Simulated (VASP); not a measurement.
# Tl (Fm-3m) in VASP: further runs

The runs below take Tl through relaxation of cell and atoms, single point, with PBEsol.

Everything below comes from runs of VASP 6.6.1. Logs are shortened: lines on timing, memory, paths and dates and some standing lists are left out, and cuts for length are marked.

### Step 1. The cell of the first run

It takes space group Fm-3m (No. 225, cubic). The conventional cell has a = 4.850 Å, b = 4.850 Å, c = 4.850 Å, α = 90.00°, β = 90.00°, γ = 90.00°. Within 4.5 Å of Tl (site symmetry m-3m) lie 12 Tl at 3.43 Å.

### Step 2. Relaxation of cell and atoms, PBEsol

Input file INCAR:

```
ALGO = Normal ; EDIFF = 1E-6
EDIFFG = -0.01 ; ENCUT = 600
GGA = PS ; IBRION = 2
ISIF = 3 ; ISMEAR = 0
LASPH = True ; LCHARG = False
LREAL = False ; LWAVE = False
NELM = 80 ; NSW = 80
PREC = Accurate ; SIGMA = 0.1
```

Input file KPOINTS:

```
k-points
0
Gamma
  16 16 16
```

Input file POSCAR:

```
Tl
1.0
    0.0000000000      2.4250872563      2.4250872563
    2.4250872563      0.0000000000      2.4250872563
    2.4250872563      2.4250872563      0.0000000000
Tl
1
Direct
    0.0000000000      0.0000000000      0.0000000000
```

Potentials or basis: VASP PAW PBE potentials, release 64 (Tl_d).

Launch:

```bash
cat potpaw_PBE.64/Tl_d/POTCAR > POTCAR
mpirun -np 1 vasp_std > vasp.out
```

OUTCAR:

```text
EDIFF = 1E-6
   EDIFFG = -0.01
   ENCUT = 600
   GGA = PS
   IBRION = 2
   ISIF = 3
   ISMEAR = 0
   LASPH = True
   LREAL = False
   NELM = 80
   NSW = 80
   PREC = Accurate

 ion  position               nearest neighbor table
   1  0.000  0.000  0.000-

  LATTYP: Found a face centered cubic cell.
 ALAT       =     4.8501745126

  Lattice vectors:

 A1 = (   0.0000000000,   2.4250872563,   2.4250872563)
 A2 = (   2.4250872563,   0.0000000000,   2.4250872563)
 A3 = (   2.4250872563,   2.4250872563,   0.0000000000)

Analysis of symmetry for initial positions (statically):
=====================================================================
 Subroutine PRICEL returns:
 Original cell was already a primitive cell.

 Routine SETGRP: Setting up the symmetry group for a
 face centered cubic supercell.

 Subroutine GETGRP returns: Found 48 space group operations
[... 9 lines left out ...]

 Routine SETGRP: Setting up the symmetry group for a
 face centered cubic supercell.

 Subroutine GETGRP returns: Found 48 space group operations
[... 11 lines left out ...]
                                     Primitive cell

  volume of cell :      28.5241

  direct lattice vectors                    reciprocal lattice vectors
     0.000000000  2.425087256  2.425087256    -0.206178148  0.206178148  0.206178148
     2.425087256  0.000000000  2.425087256     0.206178148 -0.206178148  0.206178148
     2.425087256  2.425087256  0.000000000     0.206178148  0.206178148 -0.206178148

  length of vectors
     3.429591288  3.429591288  3.429591288     0.357111028  0.357111028  0.357111028

  position of ions in fractional coordinates (direct lattice)
     0.000000000  0.000000000  0.000000000

  ion indices of the primitive-cell ions
   primitive index   ion index
                 1           1

----------------------------------------------------------------------------------------

 KPOINTS: k-points

Automatic generation of k-mesh.
 Grid dimensions read from file:
 generate k-points for:   16   16   16

 Generating k-lattice:

  Cartesian coordinates                     Fractional coordinates (reciprocal lattice)
    -0.012886134  0.012886134  0.012886134     0.062500000  0.000000000  0.000000000
     0.012886134 -0.012886134  0.012886134     0.000000000  0.062500000  0.000000000
     0.012886134  0.012886134 -0.012886134     0.000000000  0.000000000  0.062500000

  Length of vectors
     0.022319439  0.022319439  0.022319439

  Shift w.r.t. Gamma in fractional coordinates (k-lattice)
     0.000000000  0.000000000  0.000000000

 Subroutine IBZKPT returns following result:
 ===========================================

 Found    145 irreducible k-points:

 Following reciprocal coordinates:
            Coordinates               Weight
  0.000000  0.000000  0.000000      1.000000
  0.062500  0.000000  0.000000      8.000000
  0.125000  0.000000  0.000000      8.000000
  0.187500  0.000000  0.000000      8.000000
  0.250000  0.000000  0.000000      8.000000
  0.312500  0.000000  0.000000      8.000000
[... 16 lines left out ...]
 -0.125000  0.062500  0.000000     24.000000
 -0.062500  0.062500  0.000000     12.000000
 [... further k-points ...]
   k-points           NKPTS =    145   k-points in BZ     NKDIM =    145   number of bands    NBANDS=     10
   number of dos      NEDOS =    301   number of ions     NIONS =      1
   total plane-waves  NPLWV =  21952
   dimension x,y,z NGX =    28 NGY =   28 NGZ =   28
   dimension x,y,z NGXF=    56 NGYF=   56 NGZF=   56
   ions per type =               1
   NGX,Y,Z   is equivalent  to a cutoff of  13.57, 13.57, 13.57 a.u.
   NGXF,Y,Z  is equivalent  to a cutoff of  27.15, 27.15, 27.15 a.u.
 SYSTEM =  unknown system
   PREC   = accura    normal or accurate (medium, high low for compatibility)
   ISTART =      0    job   : 0-new  1-cont  2-samecut
   ICHARG =      2    charge: 1-file 2-atom 10-const
   ISPIN  =      1    spin polarized calculation?
   LNONCOLLINEAR =      F non collinear calculations
   LSORBIT =      F    spin-orbit coupling
   LASPH  =      T    aspherical Exc in radial PAW
   ENCUT  =  600.0 eV  44.10 Ry    6.64 a.u.   6.85  6.85  6.85*2*pi/ulx,y,z
   NELM   =     80;   NELMIN=  2; NELMDL= -5     # of ELM steps
   EDIFF  = 0.1E-05   stopping-criterion for ELM
   LREAL  =      F    real-space projection
   EDIFFG = -.1E-01   stopping-criterion for IOM
   NSW    =     80    number of steps for IOM
   IBRION =      2    ionic relax: 0-MD 1-quasi-New 2-CG
   NFREE  =      1    steps in history (QN), initial steepest desc. (CG)
   ISIF   =      3    stress and relaxation
   ISYM   =      2    0-nonsym 1-usesym 2-fastsym
   POTIM  = 0.5000    time-step for ionic-motion
   TEBEG  =    0.0;   TEEND  =   0.0 temperature during run
   PSTRESS=    0.0 pullay stress
   NELECT =      13.0000    total number of electrons
   NUPDOWN=      -1.0000    fix difference up-down
   EMIN   =  10.00;   EMAX   =-10.00  energy-range for DOS
   EFERMI =   0.00;   METHOD = LEGACY
   ISMEAR =     0;   SIGMA  =   0.10  broadening in eV -4-tet -1-fermi 0-gaus
   EFERMI_NEDOS =   21; number of points for ismear=-14 and -15
   IALGO  =     38    algorithm
   IMIX   =      4    mixing-type and parameters
     AMIX     =   0.40;   BMIX     =  1.00
     AMIX_MAG =   1.60;   BMIX_MAG =  1.00
  volume/ion in A,a.u.               =      28.52       192.49
  Fermi-wavevector in a.u.,A,eV,Ry     =   1.259849  2.380770 21.595441  1.587220
  Thomas-Fermi vector in A             =   2.393388
   LORBIT       =      0    0 simple, 1 ext, 2 COOP (PROOUT), +10 PAW based schemes
   GGA     = PS    functional components
   LHFCALC =     F    Hartree Fock is set to
   AEXX    =    0.0000 exact exchange contribution
   IVDW    =     0    specifies the selected vdW correction
   LEPSILON=     F    determine dielectric tensor
   LRPA    =     F    only Hartree local field effects (RPA)
 conjugate gradient relaxation of ions
 non-spin polarized calculation
 Gauss-broadening in eV      SIGMA  =   0.10
  energy-cutoff  :      600.00
  volume of cell :       28.52
 maximum number of plane-waves:       964
   NGX = 13   NGY = 13   NGZ = 13

--------------------------------------- Ionic step        1  -------------------------------------------

 number of electron      13.0000000 magnetization

 Free energy of the ion-electron system (eV)
  ---------------------------------------------------
  ext. energy  EPLUGINS =         0.00000000
  ---------------------------------------------------
  free energy    TOTEN  =        -2.61778004 eV

  energy without entropy =       -2.61493400  energy(sigma->0) =       -2.61635702

------------------------ aborting loop because EDIFF is reached ----------------------------------------

  FORCE on cell =-STRESS in cart. coord.  units (eV):
  Direction    XX          YY          ZZ          XY          YZ          ZX
  --------------------------------------------------------------------------------------
  -------------------------------------------------------------------------------------
  Total       -0.0552706     -0.0552706     -0.0552706     -0.0000000      0.0000000      0.0000000
  in kB       -3.1045068     -3.1045068     -3.1045068     -0.0000000      0.0000000      0.0000000
  external PRESSURE =      -3.1045068 kB  Pullay stress =       0.0000000 kB

 VOLUME and BASIS-vectors are now :
 -----------------------------------------------------------------------------
  energy-cutoff  :      600.00
  volume of cell :       28.52
      direct lattice vectors                 reciprocal lattice vectors
     0.000000000  2.425087256  2.425087256    -0.206178148  0.206178148  0.206178148
     2.425087256  0.000000000  2.425087256     0.206178148 -0.206178148  0.206178148
     2.425087256  2.425087256  0.000000000     0.206178148  0.206178148 -0.206178148

 POSITION                                       TOTAL-FORCE (eV/Angst)
 -----------------------------------------------------------------------------------
      0.00000      0.00000      0.00000         0.000000      0.000000      0.000000
 -----------------------------------------------------------------------------------
    total drift:                               -0.000000     -0.000000     -0.000000

  FREE ENERGIE OF THE ION-ELECTRON SYSTEM (eV)
  ---------------------------------------------------
  free  energy   TOTEN  =        -2.6177800445 eV

  energy  without entropy=       -2.6149340021  energy(sigma->0) =       -2.61635702

--------------------------------------- Ionic step        2  -------------------------------------------

 number of electron      13.0000000 magnetization

 Free energy of the ion-electron system (eV)
  ---------------------------------------------------
  ext. energy  EPLUGINS =         0.00000000
  ---------------------------------------------------
  free energy    TOTEN  =        -2.61801010 eV

  energy without entropy =       -2.61519563  energy(sigma->0) =       -2.61660287

 E-fermi :   6.4766     XC(G=0): -10.4207

 val. band max:        6.4752597050   @ k =  -0.3125   0.1875   0.0000
 cond. band min:       6.5191845396   @ k =  -0.4375   0.3750   0.1250
 fundamental gap:      0.0439248346
 Fermi energy:         6.4766378409

 k-point     1 :       0.0000    0.0000    0.0000
  band No.  band energies     occupation
      1      -5.0643      2.00000
      2      -5.0643      2.00000
      3      -5.0643      2.00000
      4      -4.7769      2.00000
      5      -4.7769      2.00000
      6      -3.6457      2.00000
      7      16.8627      0.00000
      8      16.8627      0.00000
      9      16.8627      0.00000
     10      17.4411      0.00000

 k-point     2 :       0.0625    0.0000    0.0000
  band No.  band energies     occupation
      1      -5.0676      2.00000
      2      -5.0532      2.00000
      3      -5.0532      2.00000
      4      -4.7788      2.00000
      5      -4.7788      2.00000
      6      -3.5611      2.00000
      7      15.7942      0.00000
      8      16.7698      0.00000
      9      16.7698      0.00000
     10      17.4039      0.00000
[... 274 lines left out ...]
 k-point    24 :      -0.0625    0.0625    0.0000
  band No.  band energies     occupation
      1      -5.0761      2.00000
      2      -5.0393      2.00000
      3      -5.0309      2.00000
      4      -4.7936      2.00000
      5      -4.7691      2.00000
      6      -3.4178      2.00000
      7      14.9430      0.00000
      8      15.6220      0.00000
      9      17.0540      0.00000
     10      17.5860      0.00000

 [... further k-points ...]
[... 5 lines left out ...]
  --------------------------------------------------------------------------------------
  -------------------------------------------------------------------------------------
  Total       -0.0017954     -0.0017954     -0.0017954      0.0000000     -0.0000000      0.0000000
  in kB       -0.1016557     -0.1016557     -0.1016557      0.0000000     -0.0000000      0.0000000
  external PRESSURE =      -0.1016557 kB  Pullay stress =       0.0000000 kB

 VOLUME and BASIS-vectors are now :
 -----------------------------------------------------------------------------
  energy-cutoff  :      600.00
  volume of cell :       28.30
      direct lattice vectors                 reciprocal lattice vectors
    -0.000000000  2.418621003  2.418621003    -0.206729372  0.206729372  0.206729372
     2.418621003  0.000000000  2.418621003     0.206729372 -0.206729372  0.206729372
     2.418621003  2.418621003 -0.000000000     0.206729372  0.206729372 -0.206729372

 POSITION                                       TOTAL-FORCE (eV/Angst)
 -----------------------------------------------------------------------------------
     -0.00000      0.00000      0.00000        -0.000000     -0.000000      0.000000
 -----------------------------------------------------------------------------------
    total drift:                               -0.000000     -0.000000     -0.000000

  FREE ENERGIE OF THE ION-ELECTRON SYSTEM (eV)
  ---------------------------------------------------
  free  energy   TOTEN  =        -2.6180100982 eV

  energy  without entropy=       -2.6151956332  energy(sigma->0) =       -2.61660287

 reached required accuracy - stopping structural energy minimisation
```

Run time: 67 s. Hardware: 1 thread of AMD EPYC 7R43 (Zen 3), shared host; peak memory 0.16 GiB.

What came out:

```yaml
Free_energy: -2.6180 eV
Relaxed_volume: 28.30 Å³/atom
Relaxed_cell: a = 3.420 Å, b = 3.420 Å, c = 3.420 Å, α = 60.00°, β = 60.00°, γ = 60.00°
Space_group_after_relaxing_to_0.05_Å: Fm-3m (No. 225)
Energy_gained_by_relaxing: 0.2 meV/atom
Ionic_steps: 2
Pressure_after_relaxing: 0.0 GPa
```

The path:
```csv
step,energy change (eV),largest force (eV/Å),pressure (GPa),volume (Å³)
1,0.0000,0.0000,-0.31,28.52
2,-0.0002,0.0000,-0.01,28.30
```

Final structure:
```yaml
crystal:
  lattice:
    - [0.00000, 2.41862, 2.41862]
    - [2.41862, 0.00000, 2.41862]
    - [2.41862, 2.41862, 0.00000]
  atoms:
    - { symbol: Tl, position: [0.00000, 0.00000, 0.00000] }
```

Caveat: the PAW data sets were made with another functional, which shifts forces and pressure a little; spin-orbit coupling is left out, which moves the levels of the heavy elements.

### Step 3. Relaxation of cell and atoms, PBEsol

This run uses another cell than the first one, of 23.32 Å³/atom, 0.818 times its volume.

Input file INCAR:

```
SYSTEM = Tl
ALGO = Normal
EDIFF = 1E-7
EDIFFG = -0.05
ENCUT = 600
GGA = PS
IBRION = 2
ISIF = 3
ISMEAR = 0
LASPH = .TRUE.
LCHARG = .FALSE.
LREAL = .FALSE.
LWAVE = .FALSE.
NELM = 100
NSW = 80
PREC = Accurate
SIGMA = 0.1
```

Input file KPOINTS:

```
k-points
0
G
  8 8 8
  0 0 0
```

Input file POSCAR:

```
Tl
1.0
    0.0000000000      2.2676439787      2.2676439787
    2.2676439787      0.0000000000      2.2676439787
    2.2676439787      2.2676439787      0.0000000000
Tl
1
Direct
    0.0000000000      0.0000000000      0.0000000000
```

Potentials or basis: VASP PAW PBE potentials, release 64 (Tl_d).

Launch:

```bash
cat potpaw_PBE.64/Tl_d/POTCAR > POTCAR
mpirun -np 1 vasp_std > vasp.out
```

Run time: 10 s. Hardware: 1 thread of Intel Xeon 6975P-C (Granite Rapids), shared host; peak memory 0.17 GiB.

It converged, with:

| Property | Result |
| --- | --- |
| Free energy | -2.6112 eV |
| Relaxed volume | 28.34 Å³/atom |
| Relaxed cell | a = 3.422 Å, b = 3.422 Å, c = 3.422 Å, α = 60.00°, β = 60.00°, γ = 60.00° |
| Space group after relaxing (to 0.05 Å) | Fm-3m (No. 225) |
| Energy gained by relaxing | 166.0 meV/atom |
| Ionic steps | 3 |
| Pressure after relaxing | 0.1 GPa |

Step by step:
```
step  energy change (eV)  largest force (eV/Å)  pressure (GPa)  volume (Å³)
   1              0.0000                0.0000           12.82        23.32
   2             -0.1546                0.0000           -1.94        30.20
   3             -0.1660                0.0000            0.12        28.34
```

Final structure:
```yaml
crystal:
  lattice:
    - [0.00000, 2.41982, 2.41982]
    - [2.41982, 0.00000, 2.41982]
    - [2.41982, 2.41982, 0.00000]
  atoms:
    - { symbol: Tl, position: [0.00000, 0.00000, 0.00000] }
```

Levels at points of the mesh, in eV from the Fermi level:
```tsv
k point	band 4	band 5	band 6	band 7	band 8	band 9
(0.00, 0.00, 0.00)	-11.35	-11.35	-10.22	10.27	10.27	10.27
(0.50, 0.00, 0.00)	-11.10	-11.10	-5.41	-3.07	8.18	8.18
(0.50, 0.50, 0.00)	-11.03	-11.03	-3.67	-1.97	3.97	3.97
```

Caveat: the volume moved by over 15 % at a fixed basis, so the end points are rough; the PAW data sets were made with another functional, which shifts forces and pressure a little; spin-orbit coupling is left out, which moves the levels of the heavy elements.

### Step 4. Single point, PBEsol

This run uses another cell than the first one, of 28.33 Å³/atom, 0.993 times its volume.

Input file INCAR:

```
SYSTEM = Tl
PREC     = Accurate       ! precision mode
ENCUT    = 520            ! plane-wave cutoff, eV
EDIFF    = 1E-7           ! SCF threshold, eV
ISMEAR   = 0              ! smearing method
SIGMA    = 0.1            ! smearing width, eV
LREAL    = .FALSE.        ! projectors in reciprocal space
LASPH    = .TRUE.         ! aspherical terms in the spheres
NELM     = 80             ! most SCF steps
ALGO     = Fast           ! electronic algorithm
ISIF     = 2              ! what is computed and relaxed
LWAVE    = .FALSE.        ! write WAVECAR
LCHARG   = .FALSE.        ! write CHGCAR
GGA      = PS             ! functional
NBANDS   = 12             ! bands
```

Input file KPOINTS:

```
Automatic mesh
0
G
  16 16 16
  0 0 0
```

Input file POSCAR:

```
Tl
1.0
    0.0000000000      2.4194947852      2.4194947852
    2.4194947852      0.0000000000      2.4194947852
    2.4194947852      2.4194947852      0.0000000000
Tl
1
Direct
    0.0000000000      0.0000000000      0.0000000000
```

Launch:

```bash
cat potpaw_PBE.64/Tl_d/POTCAR > POTCAR
mpirun -np 1 vasp_std > vasp.out
```

Wall time 22 s (1 thread of Intel Xeon 6975P-C (Granite Rapids), shared host); peak memory 0.18 GiB.

Results (log left out):

```yaml
Free_energy: -2.6179 eV
Pressure: -0.1 GPa
```

Levels at points of the mesh, in eV from the Fermi level:
| k point | band 4 | band 5 | band 6 | band 7 | band 8 | band 9 |
| --- | --- | --- | --- | --- | --- | --- |
| (0.00, 0.00, 0.00) | -11.25 | -11.25 | -10.11 | 10.38 | 10.38 | 10.38 |
| (0.50, 0.00, 0.00) | -11.00 | -11.00 | -5.30 | -2.97 | 8.28 | 8.28 |
| (0.50, 0.50, 0.00) | -10.93 | -10.93 | -3.57 | -1.86 | 4.07 | 4.07 |

Caveat: the PAW data sets were made with another functional, which shifts forces and pressure a little; spin-orbit coupling is left out, which moves the levels of the heavy elements.

### Step 5. Summary

| task | cell | k mesh | cutoff (eV) | gap on the mesh (eV) | pressure (GPa) | relaxed volume (Å³/atom) |
| --- | --- | --- | --- | --- | --- | --- |
| relaxation of cell and atoms | relaxed from a = 3.430 Å, angles 60.0°, 1 atom | 16 × 16 × 16 | 600 | none | 0.0 | 28.30 |
| relaxation of cell and atoms | relaxed from a = 3.207 Å, angles 60.0°, 1 atom | 8 × 8 × 8 | 600 | none | 0.1 | 28.34 |
| single point | a = 3.422 Å, angles 60.0°, 1 atom | 16 × 16 × 16 | 520 | none | -0.1 | - |

Alike in all rows: level PBEsol; potentials or basis VASP PAW PBE potentials, release 64 (Tl_d); no spin polarisation; smearing gaussian 0.1 eV.

Caveats: the PAW data sets were made with another functional, which shifts forces and pressure a little; spin-orbit coupling is left out, which moves the levels of the heavy elements; the volume moved by over 15 % at a fixed basis, so the end points are rough (some runs).

Total energies depend on the potentials used, so only differences within one code and one set of settings carry meaning.
